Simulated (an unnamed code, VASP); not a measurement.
Mg2Be: VASP beside the unnamed code

File INCAR:

```
  PREC = Accurate
  ENCUT = 600
  EDIFF = 1E-6
  ISMEAR = 0
  SIGMA = 0.1
  LREAL = False
  LASPH = True
  NELM = 100
  ALGO = Fast
  ISIF = 3
  LWAVE = False
  LCHARG = False
  GGA = PE
  IBRION = 2
  NSW = 100
  EDIFFG = -0.01
```

The input KPOINTS:

```
regular mesh
0
Gamma
  16 16 16
```

POSCAR

```
Mg2Be
1.0
   -1.7683854491      2.3312654978      3.4981252635
    1.7683854491     -2.3312654978      3.4981252635
    1.7683854491      2.3312654978     -3.4981252635
Mg Be
2 1
Direct
    0.2124164296      0.2124164296      0.0000000000
    0.7875835704      0.7875835704      0.0000000000
    0.5000000000      0.0000000000      0.5000000000
```

Input for the unnamed code:

```yaml
crystal:
  lattice:
    - [-1.7683854491, 2.3312654978, 3.4981252635]
    - [1.7683854491, -2.3312654978, 3.4981252635]
    - [1.7683854491, 2.3312654978, -3.4981252635]
  atoms:
    - { symbol: Mg, position: [0.2124164296, 0.2124164296, 0.0] }
    - { symbol: Mg, position: [0.7875835704, 0.7875835704, 0.0] }
    - { symbol: Be, position: [0.5, 0.0, 0.5] }
basis:
  ecutwfc: 420
kpoints:
  mp_grid: { grid: [16, 16, 16] }
hamiltonian:
  xc: pbe
scf:
  occupations: { method: gaussian, width: 0.1 }
output:
  forces: true
  stress: true
  eigenvalues: true
relax:
  adjacent_minimum: "off"
  f_tol: 0.01
  max_steps: 80
  cell: { stress_tol: 0.05 }
```

Alike in both runs: task relaxation of cell and atoms; functional PBE; k mesh 16 × 16 × 16; occupations gaussian, width 0.1 eV; no spin polarisation.

|  | VASP | unnamed code |
| --- | --- | --- |
| version | VASP 6.6.1 | unnamed code |
| potentials or method | VASP PAW PBE potentials, release 64 (Mg, Be) | scalar-relativistic, plane waves, PAW |
| plane-wave cutoff (eV) | 600 | 420 |
| valence electrons in the cell | 6 | 22 |

The unnamed code gave:

```
gap on the k mesh at the Fermi level, each at its own relaxed structure (eV)  : none
relaxed volume (Å³/atom)                                                      : 18.62
relaxed length of the cell vector where the two differ most in proportion (Å) : 4.668
```

Estimate VASP's values.

gap on the k mesh at the Fermi level, each at its own relaxed structure (eV): none; relaxed volume (Å³/atom): 18.60; relaxed length of the cell vector where the two differ most in proportion (Å): 4.665.

A gap of «none» marks a metal or a gap that the smearing closes. VASP's potentials hold 6 valence electrons a cell and the unnamed code's 22, so a difference there can come from the potentials and not from the codes.

Run times:

- unnamed code: 258 s of wall time on 1 thread of an Arm Neoverse V2, started by `dft run input.yaml --threads 1 --pin off --max-ram 2560MiB --backend cpu --events-out ev --progress --plain --runs-dir out`.

Each time is that of a single run on a shared host, so it is rough. The unnamed code's time covers its whole relaxation, of 10 steps. The unnamed code was a development build. These times show the scale of the cost.
